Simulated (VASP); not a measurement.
# Mg2GeN3 (R-3m) in VASP: single point with PBE

Aim: the single point of Mg2GeN3 with PBE.

All numbers are computed with VASP 6.6.1; they aren't measurements. Logs are shortened: lines on timing, memory, paths and dates and some standing lists are left out, and cuts for length are marked.

## (1) The cell of the first run

Symmetry: R-3m, No. 166, trigonal system. Conventional cell: a = 5.498 Å, b = 5.498 Å, c = 8.138 Å, α = 90.00°, β = 90.00°, γ = 120.00°. Mg (site symmetry 3m) has 3 N at 2.05 Å and 1 Ge at 2.65 Å within 2.7 Å. Within 2.8 Å of Ge (site symmetry -3m) lie 6 N at 2.09 Å and 2 Mg at 2.65 Å. Within 2.8 Å of N (site symmetry 2/m) lie 2 Mg at 2.05 Å and 2 Ge at 2.09 Å and 4 N at 2.75 Å.

The cell was generated, and may not be a known phase.

## (2) Single point, PBE

Input file INCAR:

```
SYSTEM = Mg2GeN3
PREC = Accurate
ENCUT = 600
EDIFF = 1E-6
ISMEAR = 0
SIGMA = 0.2
LREAL = .False.
LASPH = .True.
NELM = 120
ALGO = Normal
ISIF = 2
LWAVE = .False.
LCHARG = .False.
GGA = PE
NBANDS = 26
GGA_COMPAT = .False.
```

Input file KPOINTS:

```
Automatic mesh
0
Gamma
  4 4 4
  0 0 0
```

Input file POSCAR:

```
Mg2GeN3
1.0
    2.7489742238      1.5871210069      2.7126141178
   -2.7489742238      1.5871210069      2.7126141178
    0.0000000000     -3.1742420173      2.7126141158
Mg Ge N
2 1 3
Direct
    0.6746190567      0.6746190567      0.6746190567
    0.3253809433      0.3253809433      0.3253809433
    0.0000000000      0.0000000000      0.0000000000
    0.0000000000      0.5000000000      0.0000000000
    0.5000000000      0.0000000000      0.0000000000
    0.0000000000      0.0000000000      0.5000000000
```

Potentials or basis: VASP PAW PBE potentials, release 64 (Mg, Ge_d, N).

Launch:

```bash
$ cat potpaw_PBE.64/Mg/POTCAR potpaw_PBE.64/Ge_d/POTCAR potpaw_PBE.64/N/POTCAR > POTCAR
$ mpirun -np 1 vasp_std > vasp.out
```

OUTCAR:

```text
SYSTEM = Mg2GeN3
   PREC = Accurate
   ENCUT = 600
   EDIFF = 1E-6
   ISMEAR = 0
   LREAL = .False.
   LASPH = .True.
   NELM = 120
   ISIF = 2
   GGA = PE

 ion  position               nearest neighbor table
   1  0.675  0.675  0.675-   6 2.05   5 2.05   4 2.05   3 2.65   2 2.84   3 3.17   3 3.17   3 3.17
                             2 3.18   2 3.18   2 3.18
   2  0.325  0.325  0.325-   6 2.05   5 2.05   4 2.05   3 2.65   1 2.84   3 3.17   3 3.17   3 3.17
                             1 3.18   1 3.18   1 3.18
   3  0.000  0.000  0.000-   6 2.09   6 2.09   4 2.09   5 2.09   4 2.09   5 2.09   1 2.65   2 2.65
                             2 3.17   1 3.17   2 3.17   1 3.17   2 3.17   1 3.17
   4  0.000  0.500  0.000-   1 2.05   2 2.05   3 2.09   3 2.09
   5  0.500  0.000  0.000-   1 2.05   2 2.05   3 2.09   3 2.09
   6  0.000  0.000  0.500-   1 2.05   2 2.05   3 2.09   3 2.09

  LATTYP: Found a trigonal (rhomboedric) cell.
 ALAT       =     4.1754146771
 COS(alpha) =     0.1330938100

  Lattice vectors:

 A1 = (   2.7489742238,   1.5871210069,   2.7126141178)
 A2 = (  -2.7489742238,   1.5871210069,   2.7126141178)
 A3 = (   0.0000000000,  -3.1742420173,   2.7126141158)

Analysis of symmetry for initial positions (statically):
=====================================================================
 Subroutine PRICEL returns:
 Original cell was already a primitive cell.

 Routine SETGRP: Setting up the symmetry group for a
 trigonal (rhombohedral) supercell.

 Subroutine GETGRP returns: Found 12 space group operations
 (whereof 12 operations were pure point group operations)
 out of a pool of 12 trial point group operations.

The static configuration has the point symmetry D_3d.

Analysis of symmetry for dynamics (positions and initial velocities):
=====================================================================
 Subroutine PRICEL returns:
 Original cell was already a primitive cell.

 Routine SETGRP: Setting up the symmetry group for a
 trigonal (rhombohedral) supercell.

 Subroutine GETGRP returns: Found 12 space group operations
 (whereof 12 operations were pure point group operations)
 out of a pool of 12 trial point group operations.

The dynamic configuration has the point symmetry D_3d.

 Subroutine INISYM returns: Found 12 space group operations
 (whereof 12 operations are pure point group operations),
 and found     1 'primitive' translations

----------------------------------------------------------------------------------------

                                     Primitive cell

  volume of cell :      71.0101

  direct lattice vectors                    reciprocal lattice vectors
     2.748974224  1.587121007  2.712614118     0.181886027  0.105011947  0.122882695
    -2.748974224  1.587121007  2.712614118    -0.181886027  0.105011947  0.122882695
     0.000000000 -3.174242017  2.712614116     0.000000000 -0.210023893  0.122882695

  length of vectors
     4.175414677  4.175414677  4.175414677     0.243331446  0.243331446  0.243331446

  position of ions in fractional coordinates (direct lattice)
     0.674619057  0.674619057  0.674619057
     0.325380943  0.325380943  0.325380943
     0.000000000  0.000000000  0.000000000
     0.000000000  0.500000000  0.000000000
     0.500000000  0.000000000  0.000000000
     0.000000000  0.000000000  0.500000000

  ion indices of the primitive-cell ions
   primitive index   ion index
                 1           1
                 2           2
                 3           3
                 4           4
                 5           5
                 6           6

----------------------------------------------------------------------------------------

 KPOINTS: Automatic mesh

Automatic generation of k-mesh.
 Grid dimensions read from file:
 generate k-points for:    4    4    4

 Generating k-lattice:

  Cartesian coordinates                     Fractional coordinates (reciprocal lattice)
     0.045471507  0.026252987  0.030720674     0.250000000  0.000000000  0.000000000
    -0.045471507  0.026252987  0.030720674     0.000000000  0.250000000  0.000000000
     0.000000000 -0.052505973  0.030720674     0.000000000  0.000000000  0.250000000

  Length of vectors
     0.060832861  0.060832861  0.060832861

  Shift w.r.t. Gamma in fractional coordinates (k-lattice)
     0.000000000  0.000000000  0.000000000

 Subroutine IBZKPT returns following result:
 ===========================================

 Found     13 irreducible k-points:

 Following reciprocal coordinates:
            Coordinates               Weight
  0.000000  0.000000  0.000000      1.000000
  0.250000  0.000000  0.000000      6.000000
  0.500000  0.000000  0.000000      3.000000
  0.250000  0.250000  0.000000      6.000000
  0.500000  0.250000  0.000000     12.000000
 -0.250000  0.250000  0.000000      6.000000
  0.500000  0.500000  0.000000      3.000000
  0.250000  0.250000  0.250000      2.000000
  0.500000  0.250000  0.250000      6.000000
 -0.250000  0.250000  0.250000      6.000000
  0.500000  0.500000  0.250000      6.000000
 -0.250000  0.500000  0.250000      6.000000
  0.500000  0.500000  0.500000      1.000000
   k-points           NKPTS =     13   k-points in BZ     NKDIM =     13   number of bands    NBANDS=     26
   number of dos      NEDOS =    301   number of ions     NIONS =      6
   total plane-waves  NPLWV =  46656
   dimension x,y,z NGX =    36 NGY =   36 NGZ =   36
   dimension x,y,z NGXF=    72 NGYF=   72 NGZF=   72
   ions per type =               2   1   3
   NGX,Y,Z   is equivalent  to a cutoff of  14.33, 14.33, 14.33 a.u.
   NGXF,Y,Z  is equivalent  to a cutoff of  28.67, 28.67, 28.67 a.u.
 SYSTEM =  Mg2GeN3
   PREC   = accura    normal or accurate (medium, high low for compatibility)
   ISTART =      0    job   : 0-new  1-cont  2-samecut
   ICHARG =      2    charge: 1-file 2-atom 10-const
   ISPIN  =      1    spin polarized calculation?
   LNONCOLLINEAR =      F non collinear calculations
   LSORBIT =      F    spin-orbit coupling
   LASPH  =      T    aspherical Exc in radial PAW
   ENCUT  =  600.0 eV  44.10 Ry    6.64 a.u.   8.34  8.34  8.34*2*pi/ulx,y,z
   NELM   =    120;   NELMIN=  2; NELMDL= -5     # of ELM steps
   EDIFF  = 0.1E-05   stopping-criterion for ELM
   LREAL  =      F    real-space projection
   EDIFFG = 0.1E-04   stopping-criterion for IOM
   NSW    =      0    number of steps for IOM
   IBRION =     -1    ionic relax: 0-MD 1-quasi-New 2-CG
   NFREE  =      0    steps in history (QN), initial steepest desc. (CG)
   ISIF   =      2    stress and relaxation
   ISYM   =      2    0-nonsym 1-usesym 2-fastsym
   POTIM  = 0.5000    time-step for ionic-motion
   TEBEG  =    0.0;   TEEND  =   0.0 temperature during run
   PSTRESS=    0.0 pullay stress
   NELECT =      33.0000    total number of electrons
   NUPDOWN=      -1.0000    fix difference up-down
   EMIN   =  10.00;   EMAX   =-10.00  energy-range for DOS
   EFERMI =   0.00;   METHOD = LEGACY
   ISMEAR =     0;   SIGMA  =   0.20  broadening in eV -4-tet -1-fermi 0-gaus
   EFERMI_NEDOS =   21; number of points for ismear=-14 and -15
   IALGO  =     38    algorithm
   IMIX   =      4    mixing-type and parameters
     AMIX     =   0.40;   BMIX     =  1.00
     AMIX_MAG =   1.60;   BMIX_MAG =  1.00
  volume/ion in A,a.u.               =      11.84        79.87
  Fermi-wavevector in a.u.,A,eV,Ry     =   1.268059  2.396284 21.877812  1.607974
  Thomas-Fermi vector in A             =   2.401174
   LORBIT       =      0    0 simple, 1 ext, 2 COOP (PROOUT), +10 PAW based schemes
   GGA     = PE    functional components
   LHFCALC =     F    Hartree Fock is set to
   AEXX    =    0.0000 exact exchange contribution
   IVDW    =     0    specifies the selected vdW correction
   LEPSILON=     F    determine dielectric tensor
   LRPA    =     F    only Hartree local field effects (RPA)
 non-spin polarized calculation
 Gauss-broadening in eV      SIGMA  =   0.20
  energy-cutoff  :      600.00
  volume of cell :       71.01
 maximum number of plane-waves:      2390
 NGX is ok and might be reduce to    36

 number of electron      33.0000014 magnetization

 Free energy of the ion-electron system (eV)
  ---------------------------------------------------
  ext. energy  EPLUGINS =         0.00000000
  ---------------------------------------------------
  free energy    TOTEN  =       -29.97285053 eV

  energy without entropy =      -29.92247205  energy(sigma->0) =      -29.94766129

 E-fermi :   4.8265     XC(G=0): -10.7088

 val. band max:        4.8067768268   @ k =   0.2500   0.0000   0.0000
 cond. band min:       5.0190013777   @ k =   0.0000   0.0000   0.0000
 fundamental gap:      0.2122245508
 Fermi energy:         4.8265108365

 k-point     1 :       0.0000    0.0000    0.0000
  band No.  band energies     occupation
      1     -19.9584      2.00000
      2     -19.9584      2.00000
      3     -19.8897      2.00000
      4     -19.8897      2.00000
      5     -19.8812      2.00000
      6     -11.3210      2.00000
[... 18 lines left out ...]
     25      14.7525      0.00000
     26      14.7704      0.00000

 k-point     2 :       0.2500    0.0000    0.0000
  band No.  band energies     occupation
      1     -19.9583      2.00000
      2     -19.9506      2.00000
      3     -19.8908      2.00000
      4     -19.8895      2.00000
      5     -19.8818      2.00000
      6     -10.9981      2.00000
[... 18 lines left out ...]
     25      14.5510      0.00000
     26      15.2529      0.00000

 k-point     3 :       0.5000    0.0000    0.0000
  band No.  band energies     occupation
      1     -19.9582      2.00000
      2     -19.9430      2.00000
      3     -19.8920      2.00000
      4     -19.8893      2.00000
      5     -19.8823      2.00000
      6     -10.4610      2.00000
[... 18 lines left out ...]
     25      14.0085      0.00000
     26      15.4034      0.00000

 k-point     4 :       0.2500    0.2500    0.0000
  band No.  band energies     occupation
      1     -19.9545      2.00000
      2     -19.9463      2.00000
      3     -19.8914      2.00000
      4     -19.8900      2.00000
      5     -19.8825      2.00000
      6     -10.7412      2.00000
[... 18 lines left out ...]
     25      14.3435      0.00000
     26      15.0267      0.00000

 k-point     5 :       0.5000    0.2500    0.0000
  band No.  band energies     occupation
      1     -19.9533      2.00000
      2     -19.9397      2.00000
      3     -19.8924      2.00000
      4     -19.8898      2.00000
      5     -19.8831      2.00000
      6     -10.1353      2.00000
[... 18 lines left out ...]
     25      14.4864      0.00000
     26      15.4458      0.00000

 k-point     6 :      -0.2500    0.2500    0.0000
  band No.  band energies     occupation
      1     -19.9544      2.00000
      2     -19.9466      2.00000
      3     -19.8914      2.00000
      4     -19.8900      2.00000
      5     -19.8825      2.00000
      6     -10.6141      2.00000
[... 108 lines left out ...]
 k-point    10 :      -0.2500    0.2500    0.2500
  band No.  band energies     occupation
      1     -19.9466      2.00000
      2     -19.9462      2.00000
      3     -19.8912      2.00000
      4     -19.8911      2.00000
      5     -19.8833      2.00000
      6     -10.2970      2.00000
[... 18 lines left out ...]
     25      14.4269      0.00000
     26      14.7492      0.00000

 k-point    11 :       0.5000    0.5000    0.2500
  band No.  band energies     occupation
      1     -19.9424      2.00000
      2     -19.9344      2.00000
      3     -19.8928      2.00000
      4     -19.8910      2.00000
      5     -19.8847      2.00000
      6      -9.4138      2.00000
[... 18 lines left out ...]
     25      13.6697      0.00000
     26      16.1852      0.00000

 k-point    12 :      -0.2500    0.5000    0.2500
  band No.  band energies     occupation
      1     -19.9464      2.00000
      2     -19.9385      2.00000
      3     -19.8924      2.00000
      4     -19.8908      2.00000
      5     -19.8839      2.00000
      6      -9.6905      2.00000
[... 18 lines left out ...]
     25      14.1534      0.00000
     26      15.2077      0.00000

 k-point    13 :       0.5000    0.5000    0.5000
  band No.  band energies     occupation
      1     -19.9344      2.00000
      2     -19.9344      2.00000
      3     -19.8922      2.00000
      4     -19.8922      2.00000
      5     -19.8855      2.00000
      6      -9.3761      2.00000
[... 18 lines left out ...]
     25      12.9545      0.00000
     26      16.9203      0.00000

------------------------ aborting loop because EDIFF is reached ----------------------------------------

  FORCE on cell =-STRESS in cart. coord.  units (eV):
  Direction    XX          YY          ZZ          XY          YZ          ZX
  --------------------------------------------------------------------------------------
  -------------------------------------------------------------------------------------
  Total       -0.0404798     -0.0404798     -0.0048342      0.0000000     -0.0000000     -0.0000000
  in kB       -0.9133325     -0.9133325     -0.1090718      0.0000000     -0.0000000     -0.0000000
  external PRESSURE =      -0.6452456 kB  Pullay stress =       0.0000000 kB

 VOLUME and BASIS-vectors are now :
 -----------------------------------------------------------------------------
  energy-cutoff  :      600.00
  volume of cell :       71.01
      direct lattice vectors                 reciprocal lattice vectors
     2.748974224  1.587121007  2.712614118     0.181886027  0.105011947  0.122882695
    -2.748974224  1.587121007  2.712614118    -0.181886027  0.105011947  0.122882695
     0.000000000 -3.174242017  2.712614116     0.000000000 -0.210023893  0.122882695

 POSITION                                       TOTAL-FORCE (eV/Angst)
 -----------------------------------------------------------------------------------
      0.00000     -0.00000      5.48994         0.000000      0.000000     -0.000373
      0.00000     -0.00000      2.64790         0.000000     -0.000000      0.000373
      0.00000      0.00000      0.00000         0.000000      0.000000     -0.000000
     -1.37449      0.79356      1.35631        -0.000000      0.000000     -0.000000
      1.37449      0.79356      1.35631         0.000000      0.000000      0.000000
      0.00000     -1.58712      1.35631        -0.000000      0.000000      0.000000
 -----------------------------------------------------------------------------------
    total drift:                                0.000000      0.000000     -0.000000

  FREE ENERGIE OF THE ION-ELECTRON SYSTEM (eV)
  ---------------------------------------------------
  free  energy   TOTEN  =       -29.9728505305 eV

  energy  without entropy=      -29.9224720503  energy(sigma->0) =      -29.94766129
```

Run time: 29 s. Hardware: 1 thread of Intel Xeon 8481C, shared host; peak memory 0.21 GiB.

Results:

- Free energy: -29.9729 eV
- Pressure: -0.1 GPa
- Band gap on the k mesh: zero (an odd number of electrons rules out a gap without spin polarisation)

Stress tensor (GPa, compression positive):
```
-0.09  0.00  0.00
 0.00 -0.09  0.00
 0.00  0.00 -0.01
```

Caveat: the k points lie up to 0.38 Å⁻¹ apart, too coarse for converged energies and pressures of a metal; an odd number of electrons without spin polarisation forces a metal; a magnetic or distorted state may lie lower.

The gap in the log of VASP goes by the Fermi energy; the results here count the filled bands.